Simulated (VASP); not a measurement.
Here is a VASP 6.6.1 calculation.

INCAR

```
  ALGO = Normal
  EDIFF = 1E-7
  EDIFFG = -0.08
  ENCUT = 600
  GGA = PE
  GGA_COMPAT = F
  IBRION = 2
  ISIF = 3
  ISMEAR = 0
  LASPH = T
  LCHARG = F
  LREAL = F
  LWAVE = F
  NELM = 120
  NELMIN = 4
  NSW = 36
  PREC = Accurate
  SIGMA = 0.2
```

The input KPOINTS:

```
k-points
0
Gamma
  5 5 3
```

Contents of POSCAR:

```
Si2WC3
1.0
    3.2070433500      0.0000000000      0.0000000000
    0.0000000000      3.2070433500      0.0000000000
    0.0000000000      0.0000000000      7.1929252100
Si W C
2 1 3
Direct
    0.5000000000      0.0000000000      0.7344790700
    0.0000000000      0.5000000000      0.2655209300
    0.5000000000      0.5000000000      0.0000000000
    0.5000000000      0.0000000000      0.3861632900
    0.0000000000      0.5000000000      0.6138367100
    0.0000000000      0.0000000000      0.0000000000
```

Potentials or basis: VASP PAW PBE potentials, release 64 (Si, W_sv, C).

Launch:

```sh
$ cat potpaw_PBE.64/Si/POTCAR potpaw_PBE.64/W_sv/POTCAR potpaw_PBE.64/C/POTCAR > POTCAR
$ mpirun -np 1 vasp_std > vasp.out
```

(1) Estimate the relaxed cell.

(2) Predict the space group after relaxing (to 0.1 Å).

(3) Predict the band gap on the k mesh.

Results:

(1) a = 2.895 Å, b = 2.895 Å, c = 7.410 Å, α = 90.00°, β = 90.00°, γ = 90.00°.

(2) P-4m2 (No. 115).

(3) zero (bands 17 and 18 overlap by 1.28 eV).

Caveat: the k points lie up to 0.43 Å⁻¹ apart in the final cell, too coarse for converged energies and pressures of a metal; spin-orbit coupling is left out, which moves the levels of the heavy elements.

The PBE cell relaxation behind this (6 atoms in its input) took 3.2 min of wall time on one MPI rank of Intel Xeon 8481C. The host was shared, so the time is rough.
